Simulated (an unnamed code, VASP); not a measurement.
ZnS in VASP and in the unnamed code

```xyz
2
Lattice="0.0000 2.7217 2.7217 2.7217 0.0000 2.7217 2.7217 2.7217 0.0000" Properties=species:S:1:pos:R:3 pbc="T T T"
Zn    0.0000    0.0000    0.0000
S     4.0825    4.0825    4.0825
```

Alike in both runs: task single point; functional PBE; k mesh 10 × 10 × 10; occupations gaussian, width 0.02 eV; no spin polarisation.

|  | VASP | unnamed code |
| --- | --- | --- |
| version | VASP 6.6.1 | unnamed code |
| potentials or method | VASP PAW PBE potentials, release 64 (Zn, S) | scalar-relativistic, plane waves, PAW |
| plane-wave cutoff (eV) | 520 | 420 |
| valence electrons in the cell | 18 | 18 |

```csv
,VASP,unnamed code,unnamed code less VASP
gap on the k mesh at the Fermi level (eV),2.02,2.02,-0.004
least direct gap on the mesh (eV),2.02,2.02,-0.004
```

Time and hardware:

- unnamed code: 63 s of wall time on 1 thread of an AMD EPYC 9R45 (Zen 5), started by `dft run input.yaml --threads 1 --pin off --max-ram 3072MiB --backend cpu --events-out ev --progress --plain --runs-dir out`.

Each run was timed once on a shared host, so it is rough. A time includes anything else that the run computed. The unnamed code was a development build. These times show the scale of the cost.
